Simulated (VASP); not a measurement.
Runs of VASP 6.6.1 on BaO. The structure is that of space group Fm-3m (No. 225), or close to it. The cells are those of the table. 

```csv
task,cell,cutoff (eV),gap on the mesh (eV),pressure (GPa)
single point,"a = 3.948, b = 3.948, c = 3.889 Å, angles 60.5, 60.5, 59.0°, 2 atoms",600,1.77,-3.1
electric field gradients,"a = 3.940 Å, angles 60.0°, 2 atoms",520,1.89,-3.8
electric field gradients,"a = 3.965 Å, angles 60.0°, 2 atoms",520,1.95,-5.0
single point,"a = 3.928, b = 3.928, c = 3.889 Å, angles 60.3, 60.3, 59.3°, 2 atoms",600,1.76,-2.4
electric field gradients,"a = 3.863 Å, angles 60.0°, 2 atoms",520,1.66,0.8
electric field gradients,"a = 3.915 Å, angles 60.0°, 2 atoms",520,(b),-2.4
electric field gradients,"a = 3.902 Å, angles 60.0°, 2 atoms",520,1.78,(a)
```

Alike in all rows: level LDA; potentials or basis VASP PAW LDA potentials, release 64 (Ba_sv, O); no spin polarisation; k mesh 8 × 8 × 8; smearing fermi-dirac 0.02 eV.

Question: Fill in the values left out.

Answer: (a) -1.7; (b) 1.82.

Caveats: spin-orbit coupling is left out, which moves the levels of the heavy elements; the cell stands under tension (at least some runs).

A k mesh can miss the band edges, and the runs leave out spin-orbit coupling on Ba.

Run times: 6 timed runs behind this (inputs of 2 atoms) took 28 to 34 s of wall time each (median 28 s), on one MPI rank of Intel Xeon Platinum 8175M (Skylake/Cascade Lake). Launch command: `mpirun -np 1 vasp_std > vasp.out`. The hosts were shared with other jobs.
